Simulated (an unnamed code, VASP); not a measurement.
One calculation of TaN, two programs

```
Ta N
1.0
     0.00000    2.15503    2.22066
     2.15503    0.00000    2.22066
     2.15503    2.15503    0.00000
Ta N
1 1
Direct
  0.50000 0.50000 0.50000
  0.00000 0.00000 0.00000
```

Change from the starting cell: strain -0.015 along x and y, +0.015 along z, atoms carried along.

Alike in both runs: task single point; functional PBEsol; k mesh 24 × 24 × 24; occupations gaussian, width 0.15 eV; no spin polarisation.

|  | VASP | unnamed code |
| --- | --- | --- |
| version | VASP 6.6.1 | unnamed code |
| potentials or method | VASP PAW PBE potentials, release 64 (Ta_sv_GW, N) | scalar-relativistic, plane waves, PAW |
| plane-wave cutoff (eV) | 700 | 420 |
| valence electrons in the cell | 18 | 18 |

VASP gave:

```
gap on the k mesh at the Fermi level (eV)                     : none
pressure (GPa)                                                : 6.5
traceless stress, the component that is largest in VASP (GPa) : -12.61
```

**Question.** Estimate the unnamed code's values.

**Answer.** gap on the k mesh at the Fermi level (eV): none; pressure (GPa): 6.5; traceless stress, the component that is largest in VASP (GPa): -12.58.

VASP's potentials were made for PBE, not for PBEsol. A gap of «none» marks a metal or a gap that the smearing closes. The functional is the same, so the differences come from potentials, cutoffs and numerics.

Neither program's run includes spin-orbit coupling.

Run times:

|  | VASP | unnamed code |
| --- | --- | --- |
| wall time | not given | 11 s |
| run on | 1 core | 2 threads |
| processor | Intel Xeon Platinum 8488C (Sapphire Rapids) | Arm Neoverse V1 |
| launch command | `mpirun -np 1 vasp_std > vasp.out` | `dft run input.yaml --threads 2 --pin off --max-ram 5120MiB --backend cpu --events-out ev --progress --plain --runs-dir out` |

Each time is that of a single run on a shared host, so it is rough. A time includes anything else that the run computed. The unnamed code was a development build.
